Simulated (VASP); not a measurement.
Wanted: the native input for a VASP 6.6.1 run.

| Property | Result |
| --- | --- |
| Task | single point |
| Functional | PBEsol |
| Potentials or basis | VASP PAW PBE potentials, release 64 (Mg, O) |
| Cutoff | 520 eV |
| k mesh | 6 × 6 × 6 |
| Occupations | gaussian, width 0.05 eV |
| Spin | no spin polarisation |
| Dipole correction | no |
| Further INCAR settings | ALGO = Normal; EDIFF = 1e-06; NBANDS = 26 |

The structure of MgO lies in POSCAR:

```
MgO
1.0
    4.2142114404      0.0000000000      0.0000000000
    0.0000000000     -4.2142114404      0.0000000000
    0.0000000000      0.0000000000     -4.2142114404
Mg O
4 4
Direct
   -0.0251686510     -0.0251686510      0.0000000000
    0.5000000000      0.5000000000      0.0000000000
    0.5000000000      0.0000000000      0.5000000000
    0.0000000000      0.5000000000      0.5000000000
    0.5000000000      0.0000000000      0.0000000000
    0.0000000000      0.5000000000      0.0000000000
    0.0000000000      0.0000000000      0.5000000000
    0.5000000000      0.5000000000      0.5000000000
```

This cell differs from its parent crystal: atom 1 (Mg) moved +0.150 Å towards its neighbour atom 2 (Mg) at 2.980 Å.

One way to write it, as run:

INCAR

```
SYSTEM = MgO
PREC     = Accurate       ! precision mode
ENCUT    = 520            ! plane-wave cutoff, eV
EDIFF    = 1E-6           ! SCF threshold, eV
ISMEAR   = 0              ! smearing method
SIGMA    = 0.05           ! smearing width, eV
LREAL    = .FALSE.        ! projectors in reciprocal space
LASPH    = .TRUE.         ! aspherical terms in the spheres
NELM     = 100            ! most SCF steps
ALGO     = Normal         ! electronic algorithm
ISIF     = 2              ! what is computed and relaxed
LWAVE    = .FALSE.        ! write WAVECAR
LCHARG   = .FALSE.        ! write CHGCAR
GGA      = PS             ! functional
NBANDS   = 26             ! bands
```

KPOINTS

```
regular mesh
0
G
  6 6 6
  0 0 0
```

Potentials or basis: VASP PAW PBE potentials, release 64 (Mg, O).

Launch:

```console
$ cat potpaw_PBE.64/Mg/POTCAR potpaw_PBE.64/O/POTCAR > POTCAR
$ mpirun -np 1 vasp_std > vasp.out
```

It gave:

```json
{"Pressure": "0.2 GPa", "Largest force": "1.502 eV/Å", "Band gap on the k mesh": "4.62 eV"}
```

Caveat: the cell differs from its parent crystal (atom 1 (Mg) moved +0.150 Å towards its neighbour atom 2 (Mg) at 2.980 Å); the PAW data sets were made with another functional, which shifts forces and pressure a little.

Wall time 73 s on 1 thread of Intel(R) Xeon(R) Platinum 8375C CPU @ 2.90GHz (Ice Lake), with other jobs on the host, peak memory 0.22 GiB.
